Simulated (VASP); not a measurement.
# TeMo2 (P4_2/mnm) in VASP: single point with PBE

Aim: the single point of TeMo2 with PBE.

Program: VASP 6.6.1. These are calculated values, not measurements. Logs are shortened: lines on timing, memory, paths and dates and some standing lists are left out, and cuts for length are marked.

### Step 1. The cell of the first run

Symmetry: P4_2/mnm, No. 136, tetragonal system. Conventional cell: a = 6.675 Å, b = 6.675 Å, c = 3.028 Å, α = 90.00°, β = 90.00°, γ = 90.00°. Te (site symmetry mmm) has 6 Mo at 2.56 to 2.63 Å and 2 Te at 3.03 Å within 3.4 Å. Within 3.4 Å of Mo (site symmetry m2m) lie 3 Te at 2.56 to 2.63 Å and 2 Mo at 3.03 Å.

The cell was built from a structure type or drawn by symmetry, and may not be a known phase.

### Step 2. Single point, PBE

INCAR

```
PREC = Accurate ; ENCUT = 500
EDIFF = 1E-6 ; ISMEAR = 0
SIGMA = 0.2 ; LREAL = F
LASPH = T ; NELM = 120
ALGO = Normal ; ISIF = 2
LWAVE = F ; LCHARG = F
GGA = PE ; NBANDS = 43
GGA_COMPAT = F
```

KPOINTS

```
Automatic mesh
0
Gamma
  3 3 5
```

POSCAR

```
TeMo2
1.0
    6.6753910234      0.0000000000      0.0000000000
    0.0000000000      6.6753910234      0.0000000000
    0.0000000000      0.0000000000      3.0276885391
Te Mo
2 4
Direct
    0.0000000000      0.0000000000      0.0000000000
    0.5000000000      0.5000000000      0.5000000000
    0.2716819779      0.2716819779      0.0000000000
    0.2283180221      0.7716819779      0.5000000000
    0.7283180221      0.7283180221      0.0000000000
    0.7716819779      0.2283180221      0.5000000000
```

Potentials or basis: VASP PAW PBE potentials, release 64 (Te, Mo_sv).

The run is started by

```console
$ cat potpaw_PBE.64/Te/POTCAR potpaw_PBE.64/Mo_sv/POTCAR > POTCAR
$ mpirun -np 1 vasp_std > vasp.out
```

OUTCAR:

```text
PREC = Accurate
   ENCUT = 500
   EDIFF = 1E-6
   ISMEAR = 0
   LREAL = F
   LASPH = T
   NELM = 120
   ISIF = 2
   GGA = PE

 ion  position               nearest neighbor table
   1  0.000  0.000  0.000-   3 2.56   5 2.56   4 2.63   6 2.63   4 2.63   6 2.63
   2  0.500  0.500  0.500-   4 2.56   6 2.56   5 2.63   3 2.63   3 2.63   5 2.63
   3  0.272  0.272  0.000-   1 2.56   2 2.63   2 2.63
   4  0.228  0.772  0.500-   2 2.56   1 2.63   1 2.63
   5  0.728  0.728  0.000-   1 2.56   2 2.63   2 2.63
   6  0.772  0.228  0.500-   2 2.56   1 2.63   1 2.63

  LATTYP: Found a simple tetragonal cell.
 ALAT       =     6.6753910234
 C/A-ratio  =     0.4535597283

  Lattice vectors:

 A1 = (   6.6753910234,   0.0000000000,   0.0000000000)
 A2 = (   0.0000000000,   6.6753910234,   0.0000000000)
 A3 = (   0.0000000000,   0.0000000000,   3.0276885391)

Analysis of symmetry for initial positions (statically):
=====================================================================
 Subroutine PRICEL returns:
 Original cell was already a primitive cell.

 Routine SETGRP: Setting up the symmetry group for a
 simple tetragonal supercell.

 Subroutine GETGRP returns: Found 16 space group operations
 (whereof  8 operations were pure point group operations)
 out of a pool of 16 trial point group operations.

The static configuration has the point symmetry D_2h.
 The point group associated with its full space group is D_4h.

Analysis of symmetry for dynamics (positions and initial velocities):
=====================================================================
 Subroutine PRICEL returns:
 Original cell was already a primitive cell.

 Routine SETGRP: Setting up the symmetry group for a
 simple tetragonal supercell.

 Subroutine GETGRP returns: Found 16 space group operations
 (whereof  8 operations were pure point group operations)
 out of a pool of 16 trial point group operations.

The dynamic configuration has the point symmetry D_2h.
 The point group associated with its full space group is D_4h.

 Subroutine INISYM returns: Found 16 space group operations
 (whereof  8 operations are pure point group operations),
 and found     1 'primitive' translations

----------------------------------------------------------------------------------------

                                     Primitive cell

  volume of cell :     134.9164

[... 81 lines left out ...]
   LREAL  =      F    real-space projection
   EDIFFG = 0.1E-04   stopping-criterion for IOM
   NSW    =      0    number of steps for IOM
   IBRION =     -1    ionic relax: 0-MD 1-quasi-New 2-CG
   NFREE  =      0    steps in history (QN), initial steepest desc. (CG)
   ISIF   =      2    stress and relaxation
   ISYM   =      2    0-nonsym 1-usesym 2-fastsym
   POTIM  = 0.5000    time-step for ionic-motion
   TEBEG  =    0.0;   TEEND  =   0.0 temperature during run
   PSTRESS=    0.0 pullay stress
   NELECT =      68.0000    total number of electrons
   NUPDOWN=      -1.0000    fix difference up-down
   EMIN   =  10.00;   EMAX   =-10.00  energy-range for DOS
   EFERMI =   0.00;   METHOD = LEGACY
   ISMEAR =     0;   SIGMA  =   0.20  broadening in eV -4-tet -1-fermi 0-gaus
   EFERMI_NEDOS =   21; number of points for ismear=-14 and -15
   IALGO  =     38    algorithm
   IMIX   =      4    mixing-type and parameters
     AMIX     =   0.40;   BMIX     =  1.00
     AMIX_MAG =   1.60;   BMIX_MAG =  1.00
  volume/ion in A,a.u.               =      22.49       151.74
  Fermi-wavevector in a.u.,A,eV,Ry     =   1.302836  2.462002 23.094263  1.697380
  Thomas-Fermi vector in A             =   2.433877
   LORBIT       =      0    0 simple, 1 ext, 2 COOP (PROOUT), +10 PAW based schemes
   GGA     = PE    functional components
   LHFCALC =     F    Hartree Fock is set to
   AEXX    =    0.0000 exact exchange contribution
   IVDW    =     0    specifies the selected vdW correction
   LEPSILON=     F    determine dielectric tensor
   LRPA    =     F    only Hartree local field effects (RPA)
 non-spin polarized calculation
 Gauss-broadening in eV      SIGMA  =   0.20
  energy-cutoff  :      500.00
  volume of cell :      134.92
 maximum number of plane-waves:      3447
 NGX is ok and might be reduce to    50
   NGX = 25   NGY = 25   NGZ = 11

 number of electron      68.0000012 magnetization

 Free energy of the ion-electron system (eV)
  ---------------------------------------------------
  ext. energy  EPLUGINS =         0.00000000
  ---------------------------------------------------
  free energy    TOTEN  =       -40.84138769 eV

  energy without entropy =      -40.71077043  energy(sigma->0) =      -40.77607906

 E-fermi :   8.7097     XC(G=0): -11.0598

 val. band max:        8.7018368791   @ k =   0.3333   0.3333   0.4000
 cond. band min:       8.7314540961   @ k =   0.3333   0.0000   0.2000
 fundamental gap:      0.0296172170
 Fermi energy:         8.7097107212

 k-point     1 :       0.0000    0.0000    0.0000
  band No.  band energies     occupation
      1     -52.2207      2.00000
      2     -52.2153      2.00000
      3     -52.2153      2.00000
      4     -52.2093      2.00000
      5     -26.4850      2.00000
      6     -26.4109      2.00000
[... 403 lines left out ...]
     42      10.9114      0.00000
     43      11.2204      0.00000

------------------------ aborting loop because EDIFF is reached ----------------------------------------

  FORCE on cell =-STRESS in cart. coord.  units (eV):
  Direction    XX          YY          ZZ          XY          YZ          ZX
  --------------------------------------------------------------------------------------
  -------------------------------------------------------------------------------------
  Total       -0.1623678     -0.1623678     -0.2619643     -0.0000000      0.0000000      0.0000000
  in kB       -1.9281724     -1.9281724     -3.1109143     -0.0000000      0.0000000      0.0000000
  external PRESSURE =      -2.3224197 kB  Pullay stress =       0.0000000 kB

 VOLUME and BASIS-vectors are now :
 -----------------------------------------------------------------------------
  energy-cutoff  :      500.00
  volume of cell :      134.92
      direct lattice vectors                 reciprocal lattice vectors
     6.675391023  0.000000000  0.000000000     0.149803959  0.000000000  0.000000000
     0.000000000  6.675391023  0.000000000     0.000000000  0.149803959  0.000000000
     0.000000000  0.000000000  3.027688539     0.000000000  0.000000000  0.330284964

 POSITION                                       TOTAL-FORCE (eV/Angst)
 -----------------------------------------------------------------------------------
      0.00000      0.00000      0.00000         0.000000     -0.000000     -0.000000
      3.33770      3.33770      1.51384         0.000000     -0.000000     -0.000000
      1.81358      1.81358      0.00000        -0.003037     -0.003037     -0.000000
      1.52411      5.15128      1.51384         0.003037     -0.003037     -0.000000
      4.86181      4.86181      0.00000         0.003037      0.003037      0.000000
      5.15128      1.52411      1.51384        -0.003037      0.003037     -0.000000
 -----------------------------------------------------------------------------------
    total drift:                                0.000000     -0.000000     -0.000000

  FREE ENERGIE OF THE ION-ELECTRON SYSTEM (eV)
  ---------------------------------------------------
  free  energy   TOTEN  =       -40.8413876908 eV

  energy  without entropy=      -40.7107704255  energy(sigma->0) =      -40.77607906
```

stdout:

```text
POSCAR found type information on POSCAR TeMo
 POSCAR found :  2 types and       6 ions
 scaLAPACK will be used
 LDA part: xc-table for (Slater+PW92), standard interpolation
 POSCAR, INCAR and KPOINTS ok, starting setup
 FFT: planning ... GRIDC
 FFT: planning ... GRID_SOFT
 FFT: planning ... GRID
 WAVECAR not read
 entering main loop
```

Run time: 35 s. Hardware: 1 thread of AMD EPYC 9R45 (Zen 5), shared host; peak memory 0.21 GiB.

What came out:

```yaml
Free_energy: -40.8414 eV
Pressure: -0.2 GPa
Largest_force: 0.004 eV/Å
Band_gap_on_the_k_mesh: zero (bands 34 and 35 overlap by 0.55 eV)
```

Forces on the atoms (eV/Å):
```
Te   0.000  0.000  0.000
Te   0.000  0.000  0.000
Mo  -0.003 -0.003  0.000
Mo   0.003 -0.003  0.000
Mo   0.003  0.003  0.000
Mo  -0.003  0.003  0.000
```

Stress tensor (GPa, compression positive):
```
-0.19  0.00  0.00
 0.00 -0.19  0.00
 0.00  0.00 -0.31
```

Levels at points of the mesh, in eV from the Fermi level:
```tsv
k point	band 32	band 33	band 34	band 35	band 36	band 37
(0.00, 0.00, 0.00)	-0.64	-0.48	0.04	0.16	0.16	0.68
```

Caveat: the k points lie up to 0.42 Å⁻¹ apart, too coarse for converged energies and pressures of a metal; spin-orbit coupling is left out, which moves the levels of the heavy elements.
